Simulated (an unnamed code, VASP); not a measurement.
# Two plane-wave programs on W

The input INCAR:

```
PREC = Accurate
ENCUT = 520
EDIFF = 1E-7
ISMEAR = -1
SIGMA = 0.1
LREAL = False
LASPH = True
NELM = 60
ALGO = Normal
ISIF = 2
LWAVE = False
LCHARG = False
GGA = CA
NBANDS = 13
```

Contents of KPOINTS:

```
regular mesh
0
Gamma
  4 4 4
```

The input POSCAR:

```
W
1.0
   -1.5676867250      1.5676867250      1.5676867250
    1.5676867250     -1.5676867250      1.5676867250
    1.5676867250      1.5676867250     -1.5676867250
W
1
Direct
    0.0000000000      0.0000000000      0.0000000000
```

Input for the unnamed code:

```yaml
crystal:
  lattice:
    - [-1.567686725, 1.567686725, 1.567686725]
    - [1.567686725, -1.567686725, 1.567686725]
    - [1.567686725, 1.567686725, -1.567686725]
  atoms:
    - { symbol: W, position: [0.0, 0.0, 0.0] }
hamiltonian:
  xc: lda
  pseudopotentials:
    kind: paw
    paw:
      W: "pseudopotentials/W.paw"
basis:
  ecutwfc: 420
  fft_grid_basis: typed
kpoints:
  mp_grid: { grid: [4, 4, 4], shift: [0, 0, 0] }
magnetization:
  spin_polarized: false
scf:
  occupations: { method: fermi_dirac, width: 0.1 }
  lower_state_search: "off"
output:
  stress: true
```

Alike in both runs: task single point; functional LDA; k mesh 4 × 4 × 4; occupations fermi-dirac, width 0.1 eV; no spin polarisation.

|  | VASP | unnamed code |
| --- | --- | --- |
| version | VASP 6.6.1 | unnamed code |
| potentials or method | VASP PAW LDA potentials, release 64 (W_sv), cutoff 520 eV | plane waves (420 eV) with PAW, scalar-relativistic |
| valence electrons in the cell | 14 | 14 |

VASP gave:

| Quantity | Value |
| --- | --- |
| pressure (GPa) | 1.2 |

Problem. What did the unnamed code give for the same quantities?

Solution. Pressure (GPa): -0.8.

LDA's correlation is that of Perdew and Zunger in VASP and of Perdew and Wang (1992) in the unnamed code.

The k mesh is coarse, so the values compare programs but aren't converged. Neither program's run includes spin-orbit coupling.

How long it took:

- unnamed code: 0.26 s of wall time on 2 threads of an Arm Neoverse V2, started by `dft run input.yaml --threads 2 --pin off --max-ram 5120MiB --backend cpu --events-out ev --progress --plain --runs-dir out`.

Each run was timed once on a shared host, so it is rough. A run may also have computed things that aren't shown. The unnamed code was a development build. These times show the scale of the cost.
